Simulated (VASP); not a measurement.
Crystal: ScAl2As3.

```
Sc Al As
1.0
     5.24849    0.00000    0.00000
    -2.62425    4.54533    0.00000
     0.00000    0.00000    4.77202
Sc Al As
1 2 3
Cartesian
  0.0000 0.0000 0.0000
  0.0000 3.0302 0.0000
  2.6242 1.5151 0.0000
  1.5438 0.0000 2.3860
  -0.7719 1.3370 2.3860
  1.8523 3.2083 2.3860
```

The cell was generated, and may not be a known phase.

* Program: VASP 6.6.1
* Task: relaxation of cell and atoms
* Functional: PBE
* Potentials or basis: VASP PAW PBE potentials, release 64 (Sc_sv, Al, As)
* Cutoff: 600 eV
* k mesh: 6 × 6 × 4
* Occupations: gaussian, width 0.1 eV
* Spin: no spin polarisation

At the start: pressure 0.8 GPa; volume 18.97 Å³/atom.

Question: How do energy, volume and symmetry change on relaxing?

Answer: Over 11 steps the energy falls by 11.4 meV/atom and the volume is 19.55 Å³/atom (+3.0 %); space group P-62m (No. 189, to 0.1 Å) before and after.

Step by step:
| step | energy change (eV) | largest force (eV/Å) | pressure (GPa) | volume (Å³) |
| --- | --- | --- | --- | --- |
| 1 | 0.0000 | 0.1078 | 0.79 | 113.84 |
| 2 | -0.0211 | 0.1914 | -0.07 | 115.37 |
| 3 | -0.0406 | 0.3161 | -1.43 | 118.19 |
| 4 | -0.0518 | 0.2649 | -1.20 | 118.14 |
| 5 | -0.0621 | 0.1568 | -0.62 | 118.02 |
| 6 | -0.0621 | 0.1672 | -0.67 | 118.03 |
| 7 | -0.0654 | 0.1253 | -0.33 | 117.52 |
| 8 | -0.0671 | 0.0716 | 0.09 | 116.90 |
| 9 | -0.0672 | 0.0621 | 0.16 | 116.80 |
| 10 | -0.0676 | 0.0561 | 0.13 | 116.92 |
| 11 | -0.0684 | 0.0366 | 0.02 | 117.29 |

Final structure:
```yaml
crystal:
  lattice:
    - [5.20016, 0.00000, 0.00000]
    - [-2.60008, 4.50347, 0.00000]
    - [0.00000, 0.00000, 5.00837]
  atoms:
    - { symbol: Sc, position: [0.00000, 0.00000, 0.00000] }
    - { symbol: Al, position: [0.33333, 0.66667, 0.00000] }
    - { symbol: Al, position: [0.66667, 0.33333, 0.00000] }
    - { symbol: As, position: [0.28557, 0.00000, 0.50000] }
    - { symbol: As, position: [0.00000, 0.28557, 0.50000] }
    - { symbol: As, position: [0.71443, 0.71443, 0.50000] }
```

The PBE cell relaxation behind this (6 atoms in its input) needed 13 min on one MPI rank of Intel Xeon 8259CL. Command: `mpirun -np 1 vasp_std > vasp.out`. The host was shared, so the time is rough.
